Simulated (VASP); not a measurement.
Here is a VASP 6.6.1 calculation.

File INCAR:

```
PREC = Accurate
ENCUT = 520
EDIFF = 1E-6
ISMEAR = 0
SIGMA = 0.1
LREAL = False
LASPH = True
NELM = 80
ALGO = Normal
ISIF = 2
LWAVE = False
LCHARG = False
GGA = CA
NBANDS = 10
```

KPOINTS

```
regular mesh
0
Gamma
  6 6 6
```

The input POSCAR:

```
K
1.0
   -2.6180000000      2.6180000000      2.6180000000
    2.6180000000     -2.6180000000      2.6180000000
    2.6180000000      2.6180000000     -2.6180000000
K
1
Direct
    0.0000000000      0.0000000000      0.0000000000
```

Potentials or basis: VASP PAW LDA potentials, release 64 (K_sv).

Run with:

```console
$ cat potpaw_LDA.64/K_sv/POTCAR > POTCAR
$ mpirun -np 1 vasp_std > vasp.out
```

(1) What does it give for the pressure?

(2) Estimate the band gap on the k mesh.

Results:

(1) -0.4 GPa.

(2) zero (an odd number of electrons rules out a gap without spin polarisation).

Time and hardware: the LDA single point behind this took 5.2 s of wall time on one MPI rank of Intel Xeon 8481C. The host was shared, so the time is rough.
